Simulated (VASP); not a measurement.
# Be3ZnSe4 in VASP: notebook

Be3ZnSe4 is run at these levels: PBE; tasks: single point.

Program: VASP 6.6.1. These are calculated values, not measurements. Logs are shortened: lines on timing, memory, paths and dates and some standing lists are left out, and cuts for length are marked.

### 1 The cell of the first run

The typed cell holds 8 atoms: a = 5.096 Å, b = 5.096 Å, c = 5.096 Å, α = 90.05°, β = 90.05°, γ = 90.05°.

The cell was generated, and may not be a known phase.

### 2 Single point, PBE

INCAR

```
SYSTEM = Be3ZnSe4
  PREC = Accurate
  ENCUT = 600
  EDIFF = 1E-6
  ISMEAR = 0
  SIGMA = 0.15
  LREAL = .FALSE.
  LASPH = .TRUE.
  NELM = 120
  ALGO = Normal
  ISIF = 2
  LWAVE = .FALSE.
  LCHARG = .TRUE.
  GGA = PE
  LELF = .TRUE.
  LVHAR = .TRUE.
  NBANDS = 31
  GGA_COMPAT = .FALSE.
```

KPOINTS

```
regular mesh
0
G
  2 2 2
  0 0 0
```

POSCAR

```
Be3ZnSe4
1.0
    3.6046385113      2.0811390137      2.9393141235
   -3.6046385113      2.0811390137      2.9393141235
    0.0000000000     -4.1622780307      2.9393141212
Be Zn Se
3 1 4
Direct
    0.5000000000      0.5000000000      0.0000000000
    0.0000000000      0.5000000000      0.5000000000
    0.5000000000      0.0000000000      0.5000000000
    0.0000000000      0.0000000000      0.0000000000
    0.0000000000      0.0000000000      0.5000000000
    0.5000000000      0.0000000000      0.0000000000
    0.0000000000      0.5000000000      0.0000000000
    0.5000000000      0.5000000000      0.5000000000
```

Potentials or basis: VASP PAW PBE potentials, release 64 (Be, Zn, Se).

Command:

```bash
> cat potpaw_PBE.64/Be/POTCAR potpaw_PBE.64/Zn/POTCAR potpaw_PBE.64/Se/POTCAR > POTCAR
> mpirun -np 1 vasp_std > vasp.out
```

OUTCAR:

```text
SYSTEM = Be3ZnSe4
   PREC = Accurate
   ENCUT = 600
   EDIFF = 1E-6
   ISMEAR = 0
   LREAL = .FALSE.
   LASPH = .TRUE.
   NELM = 120
   ISIF = 2
   GGA = PE

 ion  position               nearest neighbor table
   1  0.500  0.500  0.000-   8 2.55   8 2.55   6 2.55   7 2.55   6 2.55   7 2.55
   2  0.000  0.500  0.500-   7 2.55   7 2.55   8 2.55   5 2.55   5 2.55   8 2.55
   3  0.500  0.000  0.500-   6 2.55   6 2.55   8 2.55   5 2.55   8 2.55   5 2.55
   4  0.000  0.000  0.000-   5 2.55   5 2.55   7 2.55   6 2.55   7 2.55   6 2.55
   5  0.000  0.000  0.500-   4 2.55   4 2.55   2 2.55   3 2.55   2 2.55   3 2.55
   6  0.500  0.000  0.000-   3 2.55   3 2.55   4 2.55   1 2.55   1 2.55   4 2.55
   7  0.000  0.500  0.000-   2 2.55   2 2.55   4 2.55   1 2.55   4 2.55   1 2.55
   8  0.500  0.500  0.500-   1 2.55   1 2.55   3 2.55   2 2.55   3 2.55   2 2.55

  LATTYP: Found a trigonal (rhomboedric) cell.
 ALAT       =     5.0955005552
 COS(alpha) =    -0.0008747333

  Lattice vectors:

 A1 = (   3.6046385113,   2.0811390137,   2.9393141235)
 A2 = (  -3.6046385113,   2.0811390137,   2.9393141235)
 A3 = (   0.0000000000,  -4.1622780307,   2.9393141212)

Analysis of symmetry for initial positions (statically):
=====================================================================
 Subroutine PRICEL returns:
 Original cell was already a primitive cell.

 Routine SETGRP: Setting up the symmetry group for a
 trigonal (rhombohedral) supercell.

 Subroutine GETGRP returns: Found 12 space group operations
 (whereof 12 operations were pure point group operations)
 out of a pool of 12 trial point group operations.

The static configuration has the point symmetry D_3d.

Analysis of symmetry for dynamics (positions and initial velocities):
=====================================================================
 Subroutine PRICEL returns:
 Original cell was already a primitive cell.

 Routine SETGRP: Setting up the symmetry group for a
 trigonal (rhombohedral) supercell.

 Subroutine GETGRP returns: Found 12 space group operations
 (whereof 12 operations were pure point group operations)
 out of a pool of 12 trial point group operations.

The dynamic configuration has the point symmetry D_3d.

 Subroutine INISYM returns: Found 12 space group operations
 (whereof 12 operations are pure point group operations),
 and found     1 'primitive' translations

----------------------------------------------------------------------------------------

                                     Primitive cell

  volume of cell :     132.3001

  direct lattice vectors                    reciprocal lattice vectors
     3.604638511  2.081139014  2.939314123     0.138710164  0.080084351  0.113405141
    -3.604638511  2.081139014  2.939314123    -0.138710164  0.080084351  0.113405141
     0.000000000 -4.162278031  2.939314121     0.000000000 -0.160168701  0.113405141

  length of vectors
     5.095500555  5.095500555  5.095500555     0.196251723  0.196251723  0.196251723

  position of ions in fractional coordinates (direct lattice)
     0.500000000  0.500000000  1.000000000
     0.000000000  0.500000000  0.500000000
     0.500000000  0.000000000  0.500000000
     0.000000000  0.000000000  0.000000000
     0.000000000  0.000000000  0.500000000
     0.500000000  0.000000000  1.000000000
     0.000000000  0.500000000  1.000000000
     0.500000000  0.500000000  0.500000000

  ion indices of the primitive-cell ions
   primitive index   ion index
                 1           1
                 2           2
                 3           3
                 4           4
                 5           5
                 6           6
                 7           7
                 8           8

----------------------------------------------------------------------------------------

 KPOINTS: regular mesh

Automatic generation of k-mesh.
 Grid dimensions read from file:
 generate k-points for:    2    2    2

 Generating k-lattice:

  Cartesian coordinates                     Fractional coordinates (reciprocal lattice)
     0.069355082  0.040042175  0.056702571     0.500000000  0.000000000  0.000000000
    -0.069355082  0.040042175  0.056702571     0.000000000  0.500000000  0.000000000
     0.000000000 -0.080084351  0.056702571    -0.000000000 -0.000000000  0.500000000

  Length of vectors
     0.098125862  0.098125862  0.098125862

  Shift w.r.t. Gamma in fractional coordinates (k-lattice)
     0.000000000  0.000000000  0.000000000

 Subroutine IBZKPT returns following result:
 ===========================================

 Found      4 irreducible k-points:

 Following reciprocal coordinates:
            Coordinates               Weight
  0.000000  0.000000  0.000000      1.000000
  0.500000  0.000000  0.000000      3.000000
  0.500000  0.500000  0.000000      3.000000
  0.500000  0.500000  0.500000      1.000000
   k-points           NKPTS =      4   k-points in BZ     NKDIM =      4   number of bands    NBANDS=     31
   number of dos      NEDOS =    301   number of ions     NIONS =      8
   total plane-waves  NPLWV =  74088
   dimension x,y,z NGX =    42 NGY =   42 NGZ =   42
   dimension x,y,z NGXF=    84 NGYF=   84 NGZF=   84
   ions per type =               3   1   4
   NGX,Y,Z   is equivalent  to a cutoff of  13.70, 13.70, 13.70 a.u.
   NGXF,Y,Z  is equivalent  to a cutoff of  27.41, 27.41, 27.41 a.u.
 SYSTEM =  Be3ZnSe4
   PREC   = accura    normal or accurate (medium, high low for compatibility)
   ISTART =      0    job   : 0-new  1-cont  2-samecut
   ICHARG =      2    charge: 1-file 2-atom 10-const
   ISPIN  =      1    spin polarized calculation?
   LNONCOLLINEAR =      F non collinear calculations
   LSORBIT =      F    spin-orbit coupling
   LASPH  =      T    aspherical Exc in radial PAW
   ENCUT  =  600.0 eV  44.10 Ry    6.64 a.u.  10.18 10.18 10.18*2*pi/ulx,y,z
   NELM   =    120;   NELMIN=  2; NELMDL= -5     # of ELM steps
   EDIFF  = 0.1E-05   stopping-criterion for ELM
   LREAL  =      F    real-space projection
   EDIFFG = 0.1E-04   stopping-criterion for IOM
   NSW    =      0    number of steps for IOM
   IBRION =     -1    ionic relax: 0-MD 1-quasi-New 2-CG
   NFREE  =      0    steps in history (QN), initial steepest desc. (CG)
   ISIF   =      2    stress and relaxation
   ISYM   =      2    0-nonsym 1-usesym 2-fastsym
   POTIM  = 0.5000    time-step for ionic-motion
   TEBEG  =    0.0;   TEEND  =   0.0 temperature during run
   PSTRESS=    0.0 pullay stress
   NELECT =      42.0000    total number of electrons
   NUPDOWN=      -1.0000    fix difference up-down
   EMIN   =  10.00;   EMAX   =-10.00  energy-range for DOS
   EFERMI =   0.00;   METHOD = LEGACY
   ISMEAR =     0;   SIGMA  =   0.15  broadening in eV -4-tet -1-fermi 0-gaus
   EFERMI_NEDOS =   21; number of points for ismear=-14 and -15
   IALGO  =     38    algorithm
   IMIX   =      4    mixing-type and parameters
     AMIX     =   0.40;   BMIX     =  1.00
     AMIX_MAG =   1.60;   BMIX_MAG =  1.00
  volume/ion in A,a.u.               =      16.54       111.60
  Fermi-wavevector in a.u.,A,eV,Ry     =   1.116789  2.110426 16.969435  1.247218
  Thomas-Fermi vector in A             =   2.253406
   LORBIT       =      0    0 simple, 1 ext, 2 COOP (PROOUT), +10 PAW based schemes
   GGA     = PE    functional components
   LHFCALC =     F    Hartree Fock is set to
   AEXX    =    0.0000 exact exchange contribution
   IVDW    =     0    specifies the selected vdW correction
   LEPSILON=     F    determine dielectric tensor
   LRPA    =     F    only Hartree local field effects (RPA)
 non-spin polarized calculation
 Gauss-broadening in eV      SIGMA  =   0.15
  energy-cutoff  :      600.00
  volume of cell :      132.30
 maximum number of plane-waves:      4448
 NGX is ok and might be reduce to    42

 number of electron      41.9999995 magnetization

 Free energy of the ion-electron system (eV)
  ---------------------------------------------------
  ext. energy  EPLUGINS =         0.00000000
  ---------------------------------------------------
  free energy    TOTEN  =       -27.54763919 eV

  energy without entropy =      -27.49616221  energy(sigma->0) =      -27.52190070

 E-fermi :   4.3922     XC(G=0): -10.1739

 val. band max:        4.2446212698   @ k =   0.5000   0.5000   0.0000
 cond. band min:       4.4149677212   @ k =   0.0000   0.0000   0.0000
 fundamental gap:      0.1703464514
 Fermi energy:         4.3921849013

 k-point     1 :       0.0000    0.0000    0.0000
  band No.  band energies     occupation
      1      -9.9564      2.00000
      2      -7.8789      2.00000
      3      -7.8789      2.00000
      4      -7.4913      2.00000
      5      -2.4707      2.00000
      6      -2.4707      2.00000
[... 23 lines left out ...]
     30      12.3376      0.00000
     31      12.3376      0.00000

 k-point     2 :       0.5000    0.0000    0.0000
  band No.  band energies     occupation
      1      -9.1773      2.00000
      2      -8.9112      2.00000
      3      -7.8590      2.00000
      4      -7.5062      2.00000
      5      -2.8616      2.00000
      6      -2.5478      2.00000
[... 23 lines left out ...]
     30      11.2065      0.00000
     31      12.1427      0.00000

 k-point     3 :       0.5000    0.5000    0.0000
  band No.  band energies     occupation
      1      -8.5728      2.00000
      2      -8.4344      2.00000
      3      -8.4312      2.00000
      4      -8.0979      2.00000
      5      -2.8581      2.00000
      6      -2.8464      2.00000
[... 23 lines left out ...]
     30      11.0478      0.00000
     31      11.0877      0.00000

 k-point     4 :       0.5000    0.5000    0.5000
  band No.  band energies     occupation
      1      -8.3640      2.00000
      2      -8.3640      2.00000
      3      -8.3593      2.00000
      4      -8.0167      2.00000
      5      -2.8545      2.00000
      6      -2.8545      2.00000
[... 23 lines left out ...]
     30       7.9070      0.00000
     31       9.1377      0.00000

------------------------ aborting loop because EDIFF is reached ----------------------------------------

  FORCE on cell =-STRESS in cart. coord.  units (eV):
  Direction    XX          YY          ZZ          XY          YZ          ZX
  --------------------------------------------------------------------------------------
  -------------------------------------------------------------------------------------
  Total        0.1744606      0.1744606      0.2806507     -0.0000000     -0.0000000      0.0000000
  in kB        2.1127485      2.1127485      3.3987294     -0.0000000     -0.0000000      0.0000000
  external PRESSURE =       2.5414088 kB  Pullay stress =       0.0000000 kB

 VOLUME and BASIS-vectors are now :
 -----------------------------------------------------------------------------
  energy-cutoff  :      600.00
  volume of cell :      132.30
      direct lattice vectors                 reciprocal lattice vectors
     3.604638511  2.081139014  2.939314123     0.138710164  0.080084351  0.113405141
    -3.604638511  2.081139014  2.939314123    -0.138710164  0.080084351  0.113405141
     0.000000000 -4.162278031  2.939314121     0.000000000 -0.160168701  0.113405141

 POSITION                                       TOTAL-FORCE (eV/Angst)
 -----------------------------------------------------------------------------------
      0.00000      2.08114      2.93931        -0.000000      0.000000     -0.000000
     -1.80232     -1.04057      2.93931        -0.000000      0.000000     -0.000000
      1.80232     -1.04057      2.93931         0.000000     -0.000000     -0.000000
      0.00000      0.00000      0.00000        -0.000000      0.000000     -0.000000
      0.00000     -2.08114      1.46966        -0.000000      0.000000      0.000000
      1.80232      1.04057      1.46966        -0.000000     -0.000000      0.000000
     -1.80232      1.04057      1.46966         0.000000     -0.000000     -0.000000
      0.00000     -0.00000      4.40897         0.000000      0.000000     -0.000000
 -----------------------------------------------------------------------------------
    total drift:                               -0.000000      0.000000     -0.000000

  FREE ENERGIE OF THE ION-ELECTRON SYSTEM (eV)
  ---------------------------------------------------
  free  energy   TOTEN  =       -27.5476391914 eV

  energy  without entropy=      -27.4961622087  energy(sigma->0) =      -27.52190070
```

Run time: 24 s. Hardware: 1 thread of Intel Xeon 8259CL, shared host; peak memory 0.25 GiB.

What came out:

```yaml
Free_energy: -27.5476 eV
Pressure: 0.3 GPa
Band_gap_on_the_k_mesh: zero (bands 21 and 22 overlap by 0.36 eV)
```

Stress tensor (GPa, compression positive):
```
0.21 0.00 0.00
0.00 0.21 0.00
0.00 0.00 0.34
```

Caveat: the k points lie up to 0.62 Å⁻¹ apart; semilocal functionals underestimate gaps, and a narrow one can read as zero.

### 3 Single point, PBE

This run uses another cell than the first one, of 16.59 Å³/atom.

INCAR

```
SYSTEM = Be3ZnSe4
  ALGO = Normal
  EDIFF = 1E-6
  ENCUT = 600
  GGA = PE
  GGA_COMPAT = .FALSE.
  ISIF = 2
  ISMEAR = 0
  LASPH = .TRUE.
  LCHARG = .TRUE.
  LELF = .TRUE.
  LREAL = .FALSE.
  LVHAR = .TRUE.
  LWAVE = .FALSE.
  NBANDS = 31
  NELM = 120
  PREC = Accurate
  SIGMA = 0.15
```

KPOINTS

```
k-points
0
G
  2 2 2
  0 0 0
```

POSCAR

```
Be3ZnSe4
1.0
    5.1004994753      0.0000000000      0.0000000000
    0.0000000000      5.1004994753      0.0000000000
    0.0000000000      0.0000000000      5.1004994753
Be Zn Se
3 1 4
Direct
    0.0000000000      0.5000000000      0.5000000000
    0.5000000000      0.0000000000      0.5000000000
    0.5000000000      0.5000000000      0.0000000000
    0.0000000000      0.0000000000      0.0000000000
    0.5000000000      0.0000000000      0.0000000000
    0.0000000000      0.5000000000      0.0000000000
    0.0000000000      0.0000000000      0.5000000000
    0.5000000000      0.5000000000      0.5000000000
```

Potentials or basis: VASP PAW PBE potentials, release 64 (Be, Zn, Se).

Command:

```bash
> cat potpaw_PBE.64/Be/POTCAR potpaw_PBE.64/Zn/POTCAR potpaw_PBE.64/Se/POTCAR > POTCAR
> mpirun -np 1 vasp_std > vasp.out
```

It took 22 s on 1 thread of Intel Xeon 8259CL, shared host; peak memory 0.25 GiB.

It converged, with:

| Quantity | Value |
| --- | --- |
| Free energy | -27.5480 eV |
| Pressure | 0.0 GPa |
| Band gap on the k mesh | zero (bands 21 and 22 overlap by 0.37 eV) |

Levels at points of the mesh, in eV from the Fermi level:
| k point | band 18 | band 19 | band 20 | band 21 | band 22 | band 23 | band 24 | band 25 |
| --- | --- | --- | --- | --- | --- | --- | --- | --- |
| (0.00, 0.00, 0.00) | -2.66 | -0.66 | -0.29 | -0.29 | -0.29 | 0.02 | 0.02 | 2.40 |
| (0.50, 0.00, 0.00) | -1.76 | -1.76 | -1.64 | -1.64 | 2.13 | 2.48 | 3.80 | 3.85 |
| (0.50, 0.50, 0.00) | -0.66 | -0.53 | -0.53 | -0.15 | 3.04 | 3.14 | 3.27 | 3.27 |
| (0.50, 0.50, 0.50) | -0.25 | -0.25 | 0.08 | 0.08 | 3.11 | 3.11 | 3.11 | 3.14 |

Caveat: the k points lie up to 0.62 Å⁻¹ apart; semilocal functionals underestimate gaps, and a narrow one can read as zero.

(Continued in part 2 of 2.)

The gap in the log of VASP goes by the Fermi energy; the results here count the filled bands.